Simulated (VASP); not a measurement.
A run of VASP 6.6.1 is set up as follows.

The input INCAR:

```
PREC = Accurate
ENCUT = 520
EDIFF = 1E-6
ISMEAR = 0
SIGMA = 0.05
LREAL = False
LASPH = True
NELM = 100
ALGO = Normal
ISIF = 2
LWAVE = False
LCHARG = True
LELF = True
LVHAR = True
NBANDS = 24
```

KPOINTS

```
regular mesh
0
Gamma
  4 4 4
```

The input POSCAR:

```
CsI
1.0
    5.4149114922      0.0000000000      0.0000000000
    0.0000000000      7.6763922732      0.0000000000
    0.0000000000      0.0000000000      5.4913686400
Cs I
2 2
Direct
    0.0000000000      0.0000000000      0.2418158700
    0.5000000000      0.5000000000      0.7581841300
    0.0000000000      0.5000000000      0.2623462500
    0.5000000000      0.0000000000      0.7376537500
```

Potentials or basis: VASP PAW LDA potentials, release 64 (Cs_sv, I).

Run with:

```sh
$ cat potpaw_LDA.64/Cs_sv/POTCAR potpaw_LDA.64/I/POTCAR > POTCAR
$ mpirun -np 1 vasp_std > vasp.out
```

(1) What does it give for the band gap on the k mesh?

(2) Predict the pressure.

(3) Predict the largest force.

## Answers

(1) 3.62 eV.

(2) -1.0 GPa.

(3) 0.027 eV/Å.

Caveat: the cell differs from its parent crystal (strain -0.0200 x Voigt [1, 1, 0, 0, 0, 0]); spin-orbit coupling is left out, which moves the levels of the heavy elements.

Cost: the LDA single point behind this (4 atoms in its input) took 46 s on one MPI rank of Intel Xeon 6975P-C (Granite Rapids). The host was shared, so the time is rough.
